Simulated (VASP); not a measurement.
# Rh (Immm) in VASP: further runs

Rh is run at these levels: PBEsol; tasks: single point.

Everything below comes from runs of VASP 6.6.1. Logs are shortened: lines on timing, memory, paths and dates and some standing lists are left out, and cuts for length are marked.

## 1. The cell of the first run

It takes space group Immm (No. 71, orthorhombic). Conventional cell: a = 2.662 Å, b = 2.716 Å, c = 3.803 Å, α = 90.00°, β = 90.00°, γ = 90.00°. Within 3.5 Å of Rh (site symmetry mmm) lie 12 Rh at 2.66 to 2.72 Å.

## 2. Single point, PBEsol (strain -0.0200 x Voigt [0, 0, 0, 1, 0, 0])

Contents of INCAR:

```
PREC = Accurate ; ENCUT = 520
EDIFF = 1E-7 ; ISMEAR = 0
SIGMA = 0.15 ; LREAL = False
LASPH = True ; NELM = 80
ALGO = Fast ; ISIF = 2
LWAVE = False ; LCHARG = True
GGA = PS ; LELF = True
LVHAR = True ; NBANDS = 14
```

Contents of KPOINTS:

```
Automatic mesh
0
Gamma
  22 22 22
```

Contents of POSCAR:

```
Rh
1.0
    0.0000000000      1.8825345000      1.8825345000
    1.9015500000     -0.0190155000      1.9015500000
    1.9015500000      1.9015500000     -0.0190155000
Rh
1
Direct
    0.0000000000      0.0000000000      0.0000000000
```

Potentials or basis: VASP PAW PBE potentials, release 64 (Rh_pv).

The run is started by

```console
$ cat potpaw_PBE.64/Rh_pv/POTCAR > POTCAR
$ mpirun -np 1 vasp_std > vasp.out
```

OUTCAR:

```text
PREC = Accurate
   ENCUT = 520
   EDIFF = 1E-7
   ISMEAR = 0
   LREAL = False
   LASPH = True
   NELM = 80
   ISIF = 2
   GGA = PS

 ion  position               nearest neighbor table
   1  0.000  0.000  0.000-

  LATTYP: Found a body centered orthorhombic cell.
 ALAT       =     2.6623058215
 B/A-ratio  =     1.0202020202
 C/A-ratio  =     1.4284985479

  Lattice vectors:

 A1 = (  -1.9015500000,   0.0190155000,  -1.9015500000)
 A2 = (  -1.9015500000,  -0.0190155000,   1.9015500000)
 A3 = (   1.9015500000,   1.9015500000,  -0.0190155000)

Analysis of symmetry for initial positions (statically):
=====================================================================
 Subroutine PRICEL returns:
 Original cell was already a primitive cell.

 Routine SETGRP: Setting up the symmetry group for a
 body centered orthorhombic supercell.

 Subroutine GETGRP returns: Found  8 space group operations
 (whereof  8 operations were pure point group operations)
 out of a pool of  8 trial point group operations.

The static configuration has the point symmetry D_2h.

Analysis of symmetry for dynamics (positions and initial velocities):
=====================================================================
 Subroutine PRICEL returns:
 Original cell was already a primitive cell.

 Routine SETGRP: Setting up the symmetry group for a
 body centered orthorhombic supercell.

 Subroutine GETGRP returns: Found  8 space group operations
 (whereof  8 operations were pure point group operations)
 out of a pool of  8 trial point group operations.

The dynamic configuration has the point symmetry D_2h.

 Subroutine INISYM returns: Found  8 space group operations
 (whereof  8 operations are pure point group operations),
 and found     1 'primitive' translations

----------------------------------------------------------------------------------------

                                     Primitive cell

  volume of cell :      13.7502

  direct lattice vectors                    reciprocal lattice vectors
     0.000000000  1.882534500  1.882534500    -0.262943388  0.265599382  0.265599382
     1.901550000 -0.019015500  1.901550000     0.262943388 -0.260339988  0.260339988
     1.901550000  1.901550000 -0.019015500     0.262943388  0.260339988 -0.260339988

  length of vectors
     2.662305822  2.689265029  2.689265029     0.458503314  0.452430154  0.452430154

  position of ions in fractional coordinates (direct lattice)
     0.000000000  0.000000000  0.000000000

  ion indices of the primitive-cell ions
   primitive index   ion index
                 1           1

----------------------------------------------------------------------------------------

 KPOINTS: Automatic mesh

Automatic generation of k-mesh.
 Grid dimensions read from file:
 generate k-points for:   22   22   22

 Generating k-lattice:

  Cartesian coordinates                     Fractional coordinates (reciprocal lattice)
    -0.011951972  0.012072699  0.012072699     0.045454545 -0.000000000 -0.000000000
     0.011951972 -0.011833636  0.011833636     0.000000000  0.045454545  0.000000000
     0.011951972  0.011833636 -0.011833636     0.000000000  0.000000000  0.045454545

  Length of vectors
     0.020841060  0.020565007  0.020565007

  Shift w.r.t. Gamma in fractional coordinates (k-lattice)
     0.000000000  0.000000000  0.000000000

 Subroutine IBZKPT returns following result:
 ===========================================

 Found   1530 irreducible k-points:

 Following reciprocal coordinates:
            Coordinates               Weight
  0.000000  0.000000  0.000000      1.000000
  0.045455  0.000000 -0.000000      4.000000
  0.090909  0.000000 -0.000000      4.000000
  0.136364  0.000000 -0.000000      4.000000
  0.181818 -0.000000 -0.000000      4.000000
  0.227273 -0.000000 -0.000000      4.000000
[... 16 lines left out ...]
  0.454545  0.045455 -0.000000      8.000000
  0.500000  0.045455 -0.000000      8.000000
 [... further k-points ...]
   k-points           NKPTS =   1530   k-points in BZ     NKDIM =   1530   number of bands    NBANDS=     14
   number of dos      NEDOS =    301   number of ions     NIONS =      1
   total plane-waves  NPLWV =   8000
   dimension x,y,z NGX =    20 NGY =   20 NGZ =   20
   dimension x,y,z NGXF=    40 NGYF=   40 NGZF=   40
   ions per type =               1
   NGX,Y,Z   is equivalent  to a cutoff of  12.49, 12.36, 12.36 a.u.
   NGXF,Y,Z  is equivalent  to a cutoff of  24.98, 24.73, 24.73 a.u.
 SYSTEM =  unknown system
   PREC   = accura    normal or accurate (medium, high low for compatibility)
   ISTART =      0    job   : 0-new  1-cont  2-samecut
   ICHARG =      2    charge: 1-file 2-atom 10-const
   ISPIN  =      1    spin polarized calculation?
   LNONCOLLINEAR =      F non collinear calculations
   LSORBIT =      F    spin-orbit coupling
   LASPH  =      T    aspherical Exc in radial PAW
   ENCUT  =  520.0 eV  38.22 Ry    6.18 a.u.   4.95  5.00  5.00*2*pi/ulx,y,z
   NELM   =     80;   NELMIN=  2; NELMDL= -5     # of ELM steps
   EDIFF  = 0.1E-06   stopping-criterion for ELM
   LREAL  =      F    real-space projection
   EDIFFG = 0.1E-05   stopping-criterion for IOM
   NSW    =      0    number of steps for IOM
   IBRION =     -1    ionic relax: 0-MD 1-quasi-New 2-CG
   NFREE  =      0    steps in history (QN), initial steepest desc. (CG)
   ISIF   =      2    stress and relaxation
   ISYM   =      2    0-nonsym 1-usesym 2-fastsym
   POTIM  = 0.5000    time-step for ionic-motion
   TEBEG  =    0.0;   TEEND  =   0.0 temperature during run
   PSTRESS=    0.0 pullay stress
   NELECT =      15.0000    total number of electrons
   NUPDOWN=      -1.0000    fix difference up-down
   EMIN   =  10.00;   EMAX   =-10.00  energy-range for DOS
   EFERMI =   0.00;   METHOD = LEGACY
   ISMEAR =     0;   SIGMA  =   0.15  broadening in eV -4-tet -1-fermi 0-gaus
   EFERMI_NEDOS =   21; number of points for ismear=-14 and -15
   IALGO  =     68    algorithm
   IMIX   =      4    mixing-type and parameters
     AMIX     =   0.40;   BMIX     =  1.00
     AMIX_MAG =   1.60;   BMIX_MAG =  1.00
  volume/ion in A,a.u.               =      13.75        92.79
  Fermi-wavevector in a.u.,A,eV,Ry     =   1.685267  3.184692 38.642232  2.840124
  Thomas-Fermi vector in A             =   2.768141
   LORBIT       =      0    0 simple, 1 ext, 2 COOP (PROOUT), +10 PAW based schemes
   GGA     = PS    functional components
   LHFCALC =     F    Hartree Fock is set to
   AEXX    =    0.0000 exact exchange contribution
   IVDW    =     0    specifies the selected vdW correction
   LEPSILON=     F    determine dielectric tensor
   LRPA    =     F    only Hartree local field effects (RPA)
 non-spin polarized calculation
 RMM-DIIS sequential band-by-band and
 Gauss-broadening in eV      SIGMA  =   0.15
  energy-cutoff  :      520.00
  volume of cell :       13.75
 maximum number of plane-waves:       382
   NGX =  9   NGY =  9   NGZ =  9

 number of electron      15.0000005 magnetization

 Free energy of the ion-electron system (eV)
  ---------------------------------------------------
  ext. energy  EPLUGINS =         0.00000000
  ---------------------------------------------------
  free energy    TOTEN  =        -8.13801147 eV

  energy without entropy =       -8.12296556  energy(sigma->0) =       -8.13048851

 E-fermi :  11.7486     XC(G=0): -14.2173

 val. band max:       11.7483021767   @ k =  -0.0455   0.2727   0.2273
 cond. band min:      11.7487521642   @ k =  -0.2727  -0.1818   0.0455
 fundamental gap:      0.0004499875
 Fermi energy:        11.7486347035

 k-point     1 :       0.0000    0.0000    0.0000
  band No.  band energies     occupation
      1     -34.5857      2.00000
      2     -34.5825      2.00000
      3     -34.5787      2.00000
      4       3.6997      2.00000
      5       8.5357      2.00000
      6       8.6449      2.00000
      7       8.7816      2.00000
      8      10.7725      2.00000
      9      10.7756      2.00000
     10      27.6824      0.00000
     11      32.1190      0.00000
     12      32.8207      0.00000
     13      33.1431      0.00000
     14      33.4626      0.00000

 k-point     2 :       0.0455    0.0000   -0.0000
  band No.  band energies     occupation
      1     -34.5960      2.00000
      2     -34.5878      2.00000
      3     -34.5834      2.00000
      4       3.7849      2.00000
      5       8.5700      2.00000
      6       8.6489      2.00000
      7       8.7746      2.00000
      8      10.7503      2.00000
      9      10.7538      2.00000
     10      27.8105      0.00000
     11      32.1175      0.00000
     12      32.8080      0.00000
     13      32.9474      0.00000
     14      33.4049      0.00000

 k-point     3 :       0.0909    0.0000   -0.0000
  band No.  band energies     occupation
      1     -34.6420      2.00000
      2     -34.5938      2.00000
      3     -34.5904      2.00000
      4       4.0336      2.00000
      5       8.5769      2.00000
      6       8.6646      2.00000
      7       8.8425      2.00000
      8      10.6944      2.00000
      9      10.6986      2.00000
     10      28.1685      0.00000
     11      31.6865      0.00000
     12      32.1261      0.00000
     13      33.3187      0.00000
     14      33.7314      0.00000
[... 324 lines left out ...]
 k-point    23 :       0.4545    0.0455   -0.0000
  band No.  band energies     occupation
      1     -35.3063      2.00000
      2     -34.6968      2.00000
      3     -34.6896      2.00000
      4       5.6847      2.00000
      5       8.4632      2.00000
      6       8.7616      2.00000
      7      11.2093      2.00000
      8      12.3271      0.00000
      9      12.8990      0.00000
     10      21.1846      0.00000
     11      27.3852      0.00000
     12      32.1201      0.00000
     13      32.7888      0.00000
     14      33.1353      0.00000

 k-point    24 :       0.5000    0.0455   -0.0000
  band No.  band energies     occupation
      1     -35.3297      2.00000
      2     -34.7004      2.00000
      3     -34.6934      2.00000
      4       5.6514      2.00000
      5       8.4279      2.00000
      6       8.7161      2.00000
      7      11.5276      1.96281
      8      12.3849      0.00000
      9      13.2985      0.00000
     10      20.5227      0.00000
     11      27.2213      0.00000
     12      32.1189      0.00000
     13      32.4922      0.00000
     14      32.8396      0.00000

 [... further k-points ...]

------------------------ aborting loop because EDIFF is reached ----------------------------------------

  FORCE on cell =-STRESS in cart. coord.  units (eV):
  Direction    XX          YY          ZZ          XY          YZ          ZX
  --------------------------------------------------------------------------------------
  -------------------------------------------------------------------------------------
  Total       -0.4408644     -0.4226161     -0.4226161      0.0000000      0.3428512      0.0000000
  in kB      -51.3695549    -49.2432607    -49.2432607      0.0000000     39.9490474      0.0000000
  external PRESSURE =     -49.9520254 kB  Pullay stress =       0.0000000 kB

 VOLUME and BASIS-vectors are now :
 -----------------------------------------------------------------------------
  energy-cutoff  :      520.00
  volume of cell :       13.75
      direct lattice vectors                 reciprocal lattice vectors
     0.000000000  1.882534500  1.882534500    -0.262943388  0.265599382  0.265599382
     1.901550000 -0.019015500  1.901550000     0.262943388 -0.260339988  0.260339988
     1.901550000  1.901550000 -0.019015500     0.262943388  0.260339988 -0.260339988

 POSITION                                       TOTAL-FORCE (eV/Angst)
 -----------------------------------------------------------------------------------
      0.00000      0.00000      0.00000         0.000000      0.000000     -0.000000
 -----------------------------------------------------------------------------------
    total drift:                                0.000000     -0.000000      0.000000

  FREE ENERGIE OF THE ION-ELECTRON SYSTEM (eV)
  ---------------------------------------------------
  free  energy   TOTEN  =        -8.1380114698 eV

  energy  without entropy=       -8.1229655572  energy(sigma->0) =       -8.13048851
```

It took 4.3 min on 1 thread of Intel Xeon Platinum 8488C (Sapphire Rapids), shared host; peak memory 0.36 GiB.

What came out:

| Property | Result |
| --- | --- |
| Free energy | -8.1380 eV |
| Pressure | -5.0 GPa |
| Band gap on the k mesh | zero (an odd number of electrons rules out a gap without spin polarisation) |

Caveat: the cell differs from its parent crystal (strain -0.0200 x Voigt [0, 0, 0, 1, 0, 0]); the cell stands under tension; the PAW data sets were made with another functional, which shifts forces and pressure a little.

## 3. Single point, PBEsol (strain +0.0150 x Voigt [0, 0, 0, 1, 0, 0])

Contents of INCAR:

```
SYSTEM = Rh
ALGO = Fast
EDIFF = 1E-6
ENCUT = 520
GGA = PS
ISIF = 2
ISMEAR = 0
LASPH = .TRUE.
LCHARG = .TRUE.
LELF = .TRUE.
LREAL = .FALSE.
LVHAR = .TRUE.
LWAVE = .FALSE.
NBANDS = 14
NELM = 100
PREC = Accurate
SIGMA = 0.15
```

Contents of KPOINTS:

```
k-points
0
G
  22 22 22
  0 0 0
```

Contents of POSCAR:

```
Rh
1.0
    0.0000000000      1.9158116250      1.9158116250
    1.9015500000      0.0142616250      1.9015500000
    1.9015500000      1.9015500000      0.0142616250
Rh
1
Direct
    0.0000000000      0.0000000000      0.0000000000
```

Potentials or basis: VASP PAW PBE potentials, release 64 (Rh_pv).

The run is started by

```console
$ cat potpaw_PBE.64/Rh_pv/POTCAR > POTCAR
$ mpirun -np 1 vasp_std > vasp.out
```

It took 4.1 min on 1 thread of Intel Xeon Platinum 8488C (Sapphire Rapids), shared host; peak memory 0.36 GiB.

Results (log left out):

```
Free energy            : -8.1395 eV
Pressure               : -5.0 GPa
Band gap on the k mesh : zero (an odd number of electrons rules out a gap without spin polarisation)
```

Stress tensor (GPa, compression positive):
```
-5.09  0.00  0.00
 0.00 -4.97 -3.00
 0.00 -3.00 -4.97
```

Levels at points of the mesh, in eV from the Fermi level:
```csv
k point,band 4,band 5,band 6,band 7,band 8,band 9,band 10,band 11
"(0.00, 0.00, 0.00)",-8.05,-3.18,-3.10,-3.00,-0.98,-0.98,15.94,20.37
"(0.50, 0.00, 0.00)",-6.16,-3.23,-3.07,0.52,0.58,0.61,8.48,15.51
"(0.00, 0.50, 0.00)",-6.16,-3.26,-3.09,0.55,0.64,0.73,8.71,15.38
"(0.50, 0.50, 0.00)",-6.34,-5.97,0.55,0.99,1.00,3.18,12.23,13.23
"(0.00, 0.50, 0.50)",-6.34,-5.97,0.56,0.99,1.00,3.18,12.23,12.95
```

Caveat: the cell differs from its parent crystal (strain +0.0150 x Voigt [0, 0, 0, 1, 0, 0]); the cell stands under tension; the PAW data sets were made with another functional, which shifts forces and pressure a little.

## 4. Single point, PBEsol (strain -0.0100 x Voigt [0, 0, 0, 1, 0, 0])

Contents of INCAR:

```
SYSTEM = Rh
ALGO     = Fast           ! electronic algorithm
EDIFF    = 1E-6           ! SCF threshold, eV
ENCUT    = 520            ! plane-wave cutoff, eV
GGA      = PS             ! functional
ISIF     = 2              ! what is computed and relaxed
ISMEAR   = 0              ! smearing method
LASPH    = .TRUE.         ! aspherical terms in the spheres
LCHARG   = .TRUE.         ! write CHGCAR
LELF     = .TRUE.         ! ELF
LREAL    = .FALSE.        ! projectors in reciprocal space
LVHAR    = .TRUE.       
LWAVE    = .FALSE.        ! write WAVECAR
NBANDS   = 14             ! bands
NELM     = 60             ! most SCF steps
PREC     = Accurate       ! precision mode
SIGMA    = 0.15           ! smearing width, eV
```

KPOINTS is that of step 3.

Contents of POSCAR:

```
Rh
1.0
    0.0000000000      1.8920422500      1.8920422500
    1.9015500000     -0.0095077500      1.9015500000
    1.9015500000      1.9015500000     -0.0095077500
Rh
1
Direct
    0.0000000000      0.0000000000      0.0000000000
```

The run is started by

```console
$ cat potpaw_PBE.64/Rh_pv/POTCAR > POTCAR
$ mpirun -np 1 vasp_std > vasp.out
```

Run time: 4.2 min. Hardware: 1 thread of Intel Xeon Platinum 8488C (Sapphire Rapids), shared host; peak memory 0.35 GiB.

It converged, with:

```yaml
Free_energy: -8.1405 eV
Pressure: -5.1 GPa
Band_gap_on_the_k_mesh: zero (an odd number of electrons rules out a gap without spin polarisation)
```

Stress tensor (GPa, compression positive):
```
-5.09  0.00  0.00
 0.00 -5.04  2.00
 0.00  2.00 -5.04
```

Levels at points of the mesh, in eV from the Fermi level:
| k point | band 3 | band 4 | band 5 | band 6 | band 7 | band 8 | band 9 | band 10 | band 11 | band 12 |
| --- | --- | --- | --- | --- | --- | --- | --- | --- | --- | --- |
| (0.00, 0.00, 0.00) | -46.33 | -8.05 | -3.15 | -3.09 | -3.03 | -0.98 | -0.98 | 15.94 | 20.37 | 21.23 |
| (0.50, 0.00, 0.00) | -46.44 | -6.16 | -3.23 | -3.12 | 0.56 | 0.62 | 0.71 | 8.67 | 15.40 | 20.37 |
| (0.00, 0.50, 0.00) | -46.43 | -6.16 | -3.21 | -3.10 | 0.54 | 0.60 | 0.60 | 8.51 | 15.48 | 20.37 |
| (0.50, 0.50, 0.00) | -46.60 | -6.34 | -5.97 | 0.56 | 0.99 | 1.00 | 3.18 | 12.23 | 13.23 | 13.23 |
| (0.00, 0.50, 0.50) | -46.60 | -6.34 | -5.97 | 0.56 | 0.99 | 1.00 | 3.18 | 12.23 | 13.04 | 13.42 |

Caveat: the cell differs from its parent crystal (strain -0.0100 x Voigt [0, 0, 0, 1, 0, 0]); the cell stands under tension; the PAW data sets were made with another functional, which shifts forces and pressure a little.

(Continued in part 2 of 2.)
